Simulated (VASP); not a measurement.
A run of VASP 6.6.1 is set up as follows.

File INCAR:

```
SYSTEM = Mn3O
  ALGO = Normal
  EDIFF = 1E-6
  ENCUT = 600
  GGA = PE
  GGA_COMPAT = .FALSE.
  ISIF = 2
  ISMEAR = 0
  ISPIN = 2
  LASPH = .TRUE.
  LCHARG = .TRUE.
  LELF = .TRUE.
  LMAXMIX = 4
  LORBIT = 11
  LREAL = .FALSE.
  LVHAR = .TRUE.
  LWAVE = .FALSE.
  MAGMOM = 4 4 4 0
  NBANDS = 34
  NELM = 200
  PREC = Accurate
  SIGMA = 0.1
```

KPOINTS

```
k-points
0
G
  6 6 6
  0 0 0
```

POSCAR

```
Mn3O
1.0
    3.5717365912      0.0000000000      0.0000000000
    0.0000000000      3.5717365912      0.0000000000
    0.0000000000      0.0000000000      3.5717365912
Mn O
3 1
Direct
    0.0000000000      0.5000000000      0.5000000000
    0.5000000000      0.0000000000      0.5000000000
    0.5000000000      0.5000000000      0.0000000000
    0.0000000000      0.0000000000      0.0000000000
```

Potentials or basis: VASP PAW PBE potentials, release 64 (Mn_pv, O).

Command:

```bash
$ cat potpaw_PBE.64/Mn_pv/POTCAR potpaw_PBE.64/O/POTCAR > POTCAR
$ mpirun -np 1 vasp_std > vasp.out
```

Task: Predict the pressure.

Result: -6.4 GPa.

Task: Estimate the site moments.

Result: Mn +2.10; O +0.17 μB.

Task: Predict the net moment.

Result: 6.71 μB per cell.

Caveat: the cell stands under tension.

The PBE single point behind this (4 atoms in its input) took 1.8 min (wall time) on one MPI rank of Intel Xeon (Emerald Rapids). The host was shared with other jobs.
